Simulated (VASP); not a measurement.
# MnO2 (P-3m1) in VASP: further runs, part 2 of 2

VASP 6.6.1. The steps go on from the part before.

## (4) Relaxation of shape and atoms at fixed volume, PBE+U, collinear spin (12.81 Å³/atom)

This run uses another cell than the first one, of 12.81 Å³/atom.

INCAR reads:

```
ALGO = Normal ; EDIFF = 1E-7
EDIFFG = -0.01 ; ENCUT = 700
GGA = PE ; GGA_COMPAT = False
IBRION = 2 ; ISIF = 4
ISMEAR = 0 ; ISPIN = 2
LASPH = True ; LCHARG = False
LDAU = True ; LDAUJ = 0 0
LDAUL = 2 -1 ; LDAUPRINT = 1
LDAUTYPE = 2 ; LDAUU = 3.9 0
LMAXMIX = 4 ; LORBIT = 11
LREAL = False ; LWAVE = False
MAGMOM = 3.15 -0.15 -0.15 ; NELM = 200
NELMIN = 4 ; NSW = 60
PREC = Accurate ; SIGMA = 0.05
```

KPOINTS reads:

```
k-points
0
Gamma
  10 10 6
```

POSCAR reads:

```
MnO2
1.0
    2.9022811563      0.0000000000      0.0000000000
   -1.4511405781      2.5134492103      0.0000000000
    0.0000000000      0.0000000000      5.2689570907
Mn O
1 2
Direct
    0.0000000000      0.0000000000      0.0000000000
    0.3333333333      0.6666666667      0.1797986397
    0.6666666667      0.3333333333      0.8202013603
```

Potentials or basis: VASP PAW PBE potentials, release 64 (Mn_sv, O).

On the command line:

```bash
$ cat potpaw_PBE.64/Mn_sv/POTCAR potpaw_PBE.64/O/POTCAR > POTCAR
$ mpirun -np 1 vasp_std > vasp.out
```

OUTCAR:

```text
EDIFF = 1E-7
   EDIFFG = -0.01
   ENCUT = 700
   GGA = PE
   IBRION = 2
   ISIF = 4
   ISMEAR = 0
   ISPIN = 2
   LASPH = True
   LORBIT = 11
   LREAL = False
   NELM = 200
   NELMIN = 4
   NSW = 60
   PREC = Accurate

 ion  position               nearest neighbor table
   1  0.000  0.000  0.000-   2 1.92   3 1.92   2 1.92   3 1.92   3 1.92   2 1.92
   2  0.333  0.667  0.180-   1 1.92   1 1.92   1 1.92
   3  0.667  0.333  0.820-   1 1.92   1 1.92   1 1.92

  LATTYP: Found a hexagonal cell.
 ALAT       =     2.9022811563
 C/A-ratio  =     1.8154537093

  Lattice vectors:

 A1 = (   2.9022811563,   0.0000000000,   0.0000000000)
 A2 = (  -1.4511405781,   2.5134492103,   0.0000000000)
 A3 = (   0.0000000000,   0.0000000000,   5.2689570907)

Analysis of symmetry for initial positions (statically):
=====================================================================
 Subroutine PRICEL returns:
 Original cell was already a primitive cell.

 Routine SETGRP: Setting up the symmetry group for a
 hexagonal supercell.

 Subroutine GETGRP returns: Found 12 space group operations
 (whereof 12 operations were pure point group operations)
 out of a pool of 24 trial point group operations.

The static configuration has the point symmetry D_3d.

Analysis of symmetry for dynamics (positions and initial velocities):
=====================================================================
 Subroutine PRICEL returns:
 Original cell was already a primitive cell.

 Routine SETGRP: Setting up the symmetry group for a
 hexagonal supercell.

 Subroutine GETGRP returns: Found 12 space group operations
 (whereof 12 operations were pure point group operations)
 out of a pool of 24 trial point group operations.

The dynamic configuration has the point symmetry D_3d.

[... 322 lines left out ...]
 -0.0000  0.0000  0.9288 -0.0000  0.0000
  0.2239  0.0000 -0.0000  0.6701  0.0000
  0.0000  0.2239  0.0000  0.0000  0.7353

spin component  2

  0.1483  0.0000 -0.0000 -0.0926 -0.0000
  0.0000  0.1628 -0.0000  0.0000 -0.0926
 -0.0000 -0.0000  0.0621  0.0000  0.0000
 -0.0926  0.0000  0.0000  0.1628 -0.0000
 -0.0000 -0.0926  0.0000 -0.0000  0.1483

 occupancies and eigenvectors

  o =  0.0621  v =  0.0000  0.0000  0.0000  0.0000  0.0000 -0.0000  0.0000 -1.0000 -0.0000  0.0000      0.0000  0.0000  0.0000  0.0000  0.0000  0.0000  0.0000  0.0000  0.0000  0.0000
  o =  0.0627  v =  0.0000  0.0000  0.0000  0.0000  0.0000 -0.6059  0.3835  0.0000 -0.5602  0.4147      0.0000  0.0000  0.0000  0.0000  0.0000  0.0000  0.0000  0.0000  0.0000  0.0000
  o =  0.0627  v =  0.0000  0.0000  0.0000  0.0000  0.0000 -0.4147 -0.5602  0.0000 -0.3835 -0.6059      0.0000  0.0000  0.0000  0.0000  0.0000  0.0000  0.0000  0.0000  0.0000  0.0000
  o =  0.2485  v =  0.0000  0.0000  0.0000  0.0000  0.0000 -0.5599 -0.4152  0.0000  0.6056  0.3839      0.0000  0.0000  0.0000  0.0000  0.0000  0.0000  0.0000  0.0000  0.0000  0.0000
  o =  0.2485  v =  0.0000  0.0000  0.0000  0.0000  0.0000  0.3839 -0.6056 -0.0000 -0.4152  0.5599      0.0000  0.0000  0.0000  0.0000  0.0000  0.0000  0.0000  0.0000  0.0000  0.0000
  o =  0.4764  v = -0.5396 -0.4276 -0.0000  0.6238  0.3699  0.0000  0.0000  0.0000  0.0000  0.0000      0.0000  0.0000  0.0000  0.0000  0.0000  0.0000  0.0000  0.0000  0.0000  0.0000
  o =  0.4764  v = -0.3699  0.6238 -0.0000  0.4276 -0.5396  0.0000  0.0000  0.0000  0.0000  0.0000      0.0000  0.0000  0.0000  0.0000  0.0000  0.0000  0.0000  0.0000  0.0000  0.0000
  o =  0.9288  v = -0.0000  0.0000 -1.0000 -0.0000  0.0000  0.0000  0.0000  0.0000  0.0000  0.0000      0.0000  0.0000  0.0000  0.0000  0.0000  0.0000  0.0000  0.0000  0.0000  0.0000
  o =  0.9290  v = -0.6237  0.3700  0.0000 -0.5395  0.4277  0.0000  0.0000  0.0000  0.0000  0.0000      0.0000  0.0000  0.0000  0.0000  0.0000  0.0000  0.0000  0.0000  0.0000  0.0000
  o =  0.9290  v =  0.4277  0.5395 -0.0000  0.3700  0.6237  0.0000  0.0000  0.0000  0.0000  0.0000      0.0000  0.0000  0.0000  0.0000  0.0000  0.0000  0.0000  0.0000  0.0000  0.0000

--------------------------------------- Ionic step        5  -------------------------------------------

 number of electron      26.9999997 magnetization       3.0000000

 Free energy of the ion-electron system (eV)
  ---------------------------------------------------
  ext. energy  EPLUGINS =         0.00000000
  ---------------------------------------------------
  free energy    TOTEN  =       -21.43969974 eV

  energy without entropy =      -21.43969974  energy(sigma->0) =      -21.43969974

 E-fermi :   2.0860     XC(G=0):  -9.7148

 val. band max:        1.8720360180   @ k =   0.2000   0.1000   0.0000
 cond. band min:       3.8937113995   @ k =   0.0000   0.3000   0.3333
 fundamental gap:      2.0216753815
 Fermi energy:         2.0860472414

 spin component 1

 k-point     1 :       0.0000    0.0000    0.0000
  band No.  band energies     occupation
      1     -79.5529      1.00000
      2     -48.1827      1.00000
      3     -48.1783      1.00000
      4     -48.1783      1.00000
      5     -16.5534      1.00000
      6     -14.4130      1.00000
[... 1033 lines left out ...]
  FREE ENERGIE OF THE ION-ELECTRON SYSTEM (eV)
  ---------------------------------------------------
  free  energy   TOTEN  =       -21.4396997364 eV

  energy  without entropy=      -21.4396997364  energy(sigma->0) =      -21.43969974

 reached required accuracy - stopping structural energy minimisation

 total charge

# of ion       s       p       d       tot
------------------------------------------
    1        2.201   6.106   4.400  12.707
    2        1.577   3.418   0.000   4.994
    3        1.577   3.418   0.000   4.994
--------------------------------------------------
tot          5.355  12.941   4.400  22.695

 magnetization (x)

# of ion       s       p       d       tot
------------------------------------------
    1        0.025   0.019   3.047   3.091
    2        0.002  -0.097   0.000  -0.095
    3        0.002  -0.097   0.000  -0.095
--------------------------------------------------
tot          0.029  -0.174   3.047   2.902
```

OSZICAR:

```text
N       E                     dE             d eps       ncg     rms          rms(c)
DAV:   1     0.431169264239E+03    0.43117E+03   -0.17298E+04  5340   0.213E+03
[... 49 lines left out ...]
DAV:   2    -0.214399642025E+02    0.41524E-03   -0.28491E-03  7740   0.891E-01    0.225E-01
DAV:   3    -0.214398043050E+02    0.15990E-03   -0.66730E-04  8036   0.555E-01    0.115E-01
DAV:   4    -0.214397078157E+02    0.96489E-04   -0.20178E-04  7534   0.256E-01    0.471E-02
DAV:   5    -0.214396984879E+02    0.93277E-05   -0.61502E-05  8328   0.123E-01    0.125E-02
DAV:   6    -0.214396993667E+02   -0.87874E-06   -0.46255E-06  7516   0.359E-02    0.762E-03
DAV:   7    -0.214396996548E+02   -0.28816E-06   -0.54096E-07  6218   0.105E-02    0.300E-03
DAV:   8    -0.214396997364E+02   -0.81622E-07   -0.13214E-07  3184   0.458E-03
   5 F= -.21439700E+02 E0= -.21439700E+02  d E =-.135451E-03  mag=     3.0000
```

It took 4.7 min on 1 thread of Intel Xeon 6975P-C (Granite Rapids), shared host; peak memory 0.29 GiB.

Results:

```yaml
Free_energy: -21.4397 eV
Energy_gained_by_relaxing: 0.4 meV/atom
Ionic_steps: 5
Pressure_after_relaxing: -0.3 GPa
Band_gap_on_the_k_mesh: 2.02 eV (least direct gap 2.20 eV)
Net_moment: 3.00 μB per cell
Site_moments: Mn +3.09; O -0.10 μB
Valence_electrons_inside_the_program's_atomic_spheres: Mn 12.71; O 4.99
```

The path:
```
step  energy change (eV)  largest force (eV/Å)  pressure (GPa)  volume (Å³)
   1              0.0000                0.1380            0.82        38.44
   2             -0.0011                0.0188            0.12        38.44
   3             -0.0011                0.0016           -0.03        38.44
   4             -0.0012                0.0000           -0.14        38.44
   5             -0.0012                0.0018           -0.28        38.44
```

Final structure:
```
Mn O
1.0
     2.90651    0.00000    0.00000
    -1.45325    2.51711    0.00000
     0.00000    0.00000    5.25365
Mn O
1 2
Direct
  0.00000 0.00000 0.00000
  0.33333 0.66667 0.18143
  0.66667 0.33333 0.81857
```

Eigenvalues of the final occupation matrices:
| site | spin | trace | eigenvalues |
| --- | --- | --- | --- |
| site 1 d | 1 | 3.74 | 0.48 0.48 0.93 0.93 0.93 |
| site 1 d | 2 | 0.68 | 0.06 0.06 0.06 0.25 0.25 |

Caveat: a cell with one magnetic atom can't hold antiferromagnetic order, which such compounds often take.

## (5) Single point, PBE+U, collinear spin (13.02 Å³/atom)

This run uses another cell than the first one, of 13.02 Å³/atom.

INCAR reads:

```
  PREC = Accurate
  ENCUT = 700
  EDIFF = 1E-6
  ISMEAR = 0
  SIGMA = 0.05
  LREAL = F
  LASPH = T
  NELM = 200
  ALGO = Normal
  ISIF = 2
  LWAVE = F
  LCHARG = F
  ISPIN = 2
  MAGMOM = 3.15 -0.15 -0.15
  LORBIT = 11
  LMAXMIX = 4
  LDAU = T
  LDAUTYPE = 2
  LDAUL = 2 -1
  LDAUU = 3.9 0
  LDAUJ = 0 0
  LDAUPRINT = 1
  GGA = PE
  NBANDS = 24
  GGA_COMPAT = F
```

KPOINTS reads:

```
Automatic mesh
0
Gamma
  10 10 6
```

POSCAR reads:

```
MnO2
1.0
    2.9175566016      0.0000000000      0.0000000000
   -1.4587783008      2.5266781340      0.0000000000
    0.0000000000      0.0000000000      5.2966889546
Mn O
1 2
Direct
    0.0000000000      0.0000000000      0.0000000000
    0.3333333333      0.6666666667      0.1797986397
    0.6666666667      0.3333333333      0.8202013603
```

Potentials or basis: VASP PAW PBE potentials, release 64 (Mn_sv, O).

On the command line:

```bash
$ cat potpaw_PBE.64/Mn_sv/POTCAR potpaw_PBE.64/O/POTCAR > POTCAR
$ mpirun -np 1 vasp_std > vasp.out
```

OUTCAR:

```text
PREC = Accurate
   ENCUT = 700
   EDIFF = 1E-6
   ISMEAR = 0
   LREAL = F
   LASPH = T
   NELM = 200
   ISIF = 2
   ISPIN = 2
   LORBIT = 11
   GGA = PE

 ion  position               nearest neighbor table
   1  0.000  0.000  0.000-   2 1.94   3 1.94   3 1.94   2 1.94   3 1.94   2 1.94
   2  0.333  0.667  0.180-   1 1.94   1 1.94   1 1.94
   3  0.667  0.333  0.820-   1 1.94   1 1.94   1 1.94

  LATTYP: Found a hexagonal cell.
 ALAT       =     2.9175566016
 C/A-ratio  =     1.8154537093

  Lattice vectors:

 A1 = (   2.9175566016,   0.0000000000,   0.0000000000)
 A2 = (  -1.4587783008,   2.5266781340,   0.0000000000)
 A3 = (   0.0000000000,   0.0000000000,   5.2966889546)

Analysis of symmetry for initial positions (statically):
=====================================================================
 Subroutine PRICEL returns:
 Original cell was already a primitive cell.

 Routine SETGRP: Setting up the symmetry group for a
 hexagonal supercell.

 Subroutine GETGRP returns: Found 12 space group operations
 (whereof 12 operations were pure point group operations)
 out of a pool of 24 trial point group operations.

The static configuration has the point symmetry D_3d.

Analysis of symmetry for dynamics (positions and initial velocities):
=====================================================================
 Subroutine PRICEL returns:
 Original cell was already a primitive cell.

 Routine SETGRP: Setting up the symmetry group for a
 hexagonal supercell.

 Subroutine GETGRP returns: Found 12 space group operations
 (whereof 12 operations were pure point group operations)
 out of a pool of 24 trial point group operations.

The dynamic configuration has the point symmetry D_3d.
[... 188 lines left out ...]
  o =  0.9288  v =  0.7542  0.0000  0.0000  0.6566  0.0000  0.0000  0.0000  0.0000  0.0000  0.0000      0.0000  0.0000  0.0000  0.0000  0.0000  0.0000  0.0000  0.0000  0.0000  0.0000
  o =  0.9288  v = -0.0000  0.6566  0.0000 -0.0000  0.7542  0.0000  0.0000  0.0000  0.0000  0.0000      0.0000  0.0000  0.0000  0.0000  0.0000  0.0000  0.0000  0.0000  0.0000  0.0000

 number of electron      27.0000003 magnetization       3.0000509

 Free energy of the ion-electron system (eV)
  ---------------------------------------------------
  ext. energy  EPLUGINS =         0.00000000
  ---------------------------------------------------
  free energy    TOTEN  =       -21.43894064 eV

  energy without entropy =      -21.43894064  energy(sigma->0) =      -21.43894064

 E-fermi :   2.1783     XC(G=0):  -9.6238

 val. band max:        1.7362350199   @ k =   0.2000   0.1000   0.0000
 cond. band min:       3.7044006239   @ k =   0.0000   0.3000   0.3333
 fundamental gap:      1.9681656039
 Fermi energy:         2.1783272070

 spin component 1

 k-point     1 :       0.0000    0.0000    0.0000
  band No.  band energies     occupation
      1     -79.7087      1.00000
      2     -48.3384      1.00000
      3     -48.3340      1.00000
      4     -48.3340      1.00000
      5     -16.6435      1.00000
      6     -14.5236      1.00000
[... 1289 lines left out ...]
     23      19.6509      0.00000
     24      23.0803      0.00000

 [... further k-points ...]

------------------------ aborting loop because EDIFF is reached ----------------------------------------

  FORCE on cell =-STRESS in cart. coord.  units (eV):
  Direction    XX          YY          ZZ          XY          YZ          ZX
  --------------------------------------------------------------------------------------
  -------------------------------------------------------------------------------------
  Total       -0.4117347     -0.4117347     -0.1698934      0.0000000      0.0000000      0.0000000
  in kB      -16.8948509    -16.8948509     -6.9712943      0.0000000      0.0000000      0.0000000
  external PRESSURE =     -13.5869987 kB  Pullay stress =       0.0000000 kB

 VOLUME and BASIS-vectors are now :
 -----------------------------------------------------------------------------
  energy-cutoff  :      700.00
  volume of cell :       39.05
      direct lattice vectors                 reciprocal lattice vectors
     2.917556602  0.000000000  0.000000000     0.342752562  0.197888284  0.000000000
    -1.458778301  2.526678134  0.000000000     0.000000000  0.395776568  0.000000000
     0.000000000  0.000000000  5.296688955     0.000000000  0.000000000  0.188797192

 POSITION                                       TOTAL-FORCE (eV/Angst)
 -----------------------------------------------------------------------------------
      0.00000      0.00000      0.00000        -0.000000      0.000000      0.000000
     -0.00000      1.68445      0.95234         0.000000      0.000000     -0.062056
      1.45878      0.84223      4.34435        -0.000000     -0.000000      0.062056
 -----------------------------------------------------------------------------------
    total drift:                                0.000000      0.000000      0.000000

  FREE ENERGIE OF THE ION-ELECTRON SYSTEM (eV)
  ---------------------------------------------------
  free  energy   TOTEN  =       -21.4389406386 eV

  energy  without entropy=      -21.4389406386  energy(sigma->0) =      -21.43894064

 total charge

# of ion       s       p       d       tot
------------------------------------------
    1        2.200   6.103   4.397  12.699
    2        1.576   3.413   0.000   4.990
    3        1.576   3.413   0.000   4.990
--------------------------------------------------
tot          5.352  12.930   4.397  22.679

 magnetization (x)

# of ion       s       p       d       tot
------------------------------------------
    1        0.025   0.019   3.062   3.106
    2        0.002  -0.104   0.000  -0.102
    3        0.002  -0.104   0.000  -0.102
--------------------------------------------------
tot          0.029  -0.189   3.062   2.902
```

OSZICAR:

```text
N       E                     dE             d eps       ncg     rms          rms(c)
DAV:   1     0.389212040274E+03    0.38921E+03   -0.16588E+04  7344   0.159E+03
DAV:   2     0.211483235060E+01   -0.38710E+03   -0.36398E+03  7024   0.487E+02
DAV:   3    -0.256071472426E+02   -0.27722E+02   -0.27154E+02  9216   0.148E+02
DAV:   4    -0.277068007805E+02   -0.20997E+01   -0.20815E+01 11320   0.369E+01
DAV:   5    -0.277222139433E+02   -0.15413E-01   -0.15406E-01  8768   0.310E+00    0.263E+01
DAV:   6    -0.251513353658E+02    0.25709E+01   -0.65153E+01  9128   0.112E+02    0.508E+01
DAV:   7    -0.213100272956E+02    0.38413E+01   -0.32680E+01  9008   0.763E+01    0.971E+00
DAV:   8    -0.214010325244E+02   -0.91005E-01   -0.11668E+00  9712   0.108E+01    0.657E+00
DAV:   9    -0.214725348373E+02   -0.71502E-01   -0.29001E-01 11400   0.564E+00    0.434E+00
DAV:  10    -0.214356423515E+02    0.36892E-01   -0.17559E-01  9352   0.651E+00    0.152E+00
DAV:  11    -0.214378874364E+02   -0.22451E-02   -0.83314E-03  9168   0.953E-01    0.805E-01
DAV:  12    -0.214390543349E+02   -0.11669E-02   -0.60361E-03 10144   0.699E-01    0.477E-01
DAV:  13    -0.214388592109E+02    0.19512E-03   -0.23499E-03 10176   0.524E-01    0.167E-01
DAV:  14    -0.214389386290E+02   -0.79418E-04   -0.29722E-04 11432   0.143E-01    0.496E-02
DAV:  15    -0.214389401659E+02   -0.15368E-05   -0.21670E-05  9304   0.370E-02    0.218E-02
DAV:  16    -0.214389406386E+02   -0.47272E-06   -0.16817E-06  6112   0.133E-02
   1 F= -.21438941E+02 E0= -.21438941E+02  d E =-.325189E-37  mag=     3.0000
```

Wall time 4.2 min (1 thread of Intel Xeon Platinum 8259CL at 2.50GHz (Skylake/Cascade Lake), shared host); peak memory 0.31 GiB.

What came out:

| Item | Value |
| --- | --- |
| Free energy | -21.4389 eV |
| Pressure | -1.4 GPa |
| Largest force | 0.062 eV/Å |
| Band gap on the k mesh | 1.97 eV (least direct gap 2.14 eV) |
| Net moment | 3.00 μB per cell |
| Site moments | Mn +3.11; O -0.10 μB |
| Valence electrons inside the program's atomic spheres | Mn 12.70; O 4.99 |

Forces in eV/Å, atoms in the order of the input:
```
Mn   0.000  0.000  0.000
O    0.000  0.000 -0.062
O    0.000  0.000  0.062
```

Stress tensor (GPa, compression positive):
```
-1.69  0.00  0.00
 0.00 -1.69  0.00
 0.00  0.00 -0.70
```

Levels at points of the mesh, in eV from the valence-band top:
Spin up:
| k point | band 12 | band 13 | band 14 | band 15 | band 16 | band 17 | band 18 | band 19 |
| --- | --- | --- | --- | --- | --- | --- | --- | --- |
| (0.00, 0.00, 0.00) | -0.68 | -0.47 | -0.47 | -0.46 | 3.28 | 3.28 | 7.19 | 10.65 |
| (0.50, 0.00, 0.00) | -2.43 | -1.96 | -1.34 | -1.12 | 2.45 | 3.13 | 11.99 | 12.87 |
| (0.00, 0.00, 0.50) | -1.03 | -0.47 | -0.47 | -0.45 | 3.29 | 3.29 | 8.98 | 9.12 |
| (0.50, 0.00, 0.50) | -2.40 | -1.94 | -1.43 | -0.92 | 2.45 | 3.11 | 11.52 | 12.89 |
Spin down:
| k point | band 10 | band 11 | band 12 | band 13 | band 14 | band 15 |
| --- | --- | --- | --- | --- | --- | --- |
| (0.00, 0.00, 0.00) | -0.66 | -0.66 | -0.59 | 2.95 | 2.95 | 4.30 |
| (0.50, 0.00, 0.00) | -2.06 | -1.93 | -1.20 | 3.05 | 3.62 | 3.85 |
| (0.00, 0.00, 0.50) | -1.15 | -0.66 | -0.66 | 2.94 | 2.94 | 4.32 |
| (0.50, 0.00, 0.50) | -2.04 | -1.90 | -1.00 | 3.05 | 3.61 | 3.85 |

Eigenvalues of the final occupation matrices:
| site | spin | trace | eigenvalues |
| --- | --- | --- | --- |
| site 1 d | 1 | 3.75 | 0.48 0.48 0.93 0.93 0.93 |
| site 1 d | 2 | 0.68 | 0.06 0.06 0.06 0.25 0.25 |

Caveat: a cell with one magnetic atom can't hold antiferromagnetic order, which such compounds often take. A k mesh can miss the band edges.

## (6) The runs side by side

| task | cell | gap on the mesh (eV) | pressure (GPa) | moment (μB) | relaxed volume (Å³/atom) | largest force (eV/Å) |
| --- | --- | --- | --- | --- | --- | --- |
| relaxation of shape and atoms at fixed volume | relaxed from a = 2.976, b = 2.976, c = 4.703 Å, angles 90.0, 90.0, 120.0°, 3 atoms, atomic positions A | 1.93 | 0.0 | 3.00 | 12.03 | 0.01 |
| relaxation of shape and atoms at fixed volume | relaxed from a = 2.933, b = 2.933, c = 4.904 Å, angles 90.0, 90.0, 120.0°, 3 atoms, atomic positions B | 1.96 | 0.0 | 3.00 | 12.18 | - |
| relaxation of shape and atoms at fixed volume | relaxed from a = 2.902, b = 2.902, c = 5.269 Å, angles 90.0, 90.0, 120.0°, 3 atoms, atomic positions C | 2.02 | -0.3 | 3.00 | 12.81 | - |
| single point | a = 2.918, b = 2.918, c = 5.297 Å, angles 90.0, 90.0, 120.0°, 3 atoms, atomic positions C | 1.97 | -1.4 | 3.00 | - | 0.06 |

Alike in all rows: level PBE+U; potentials or basis VASP PAW PBE potentials, release 64 (Mn_sv, O); spin collinear; Mn d U = 3.9 eV; k mesh 10 × 10 × 6; cutoff (eV) 700; smearing gaussian 0.05 eV.

Caveats: a cell with one magnetic atom can't hold antiferromagnetic order, which such compounds often take.

Total energies depend on the potentials used, so only differences within one code and one set of settings carry meaning.
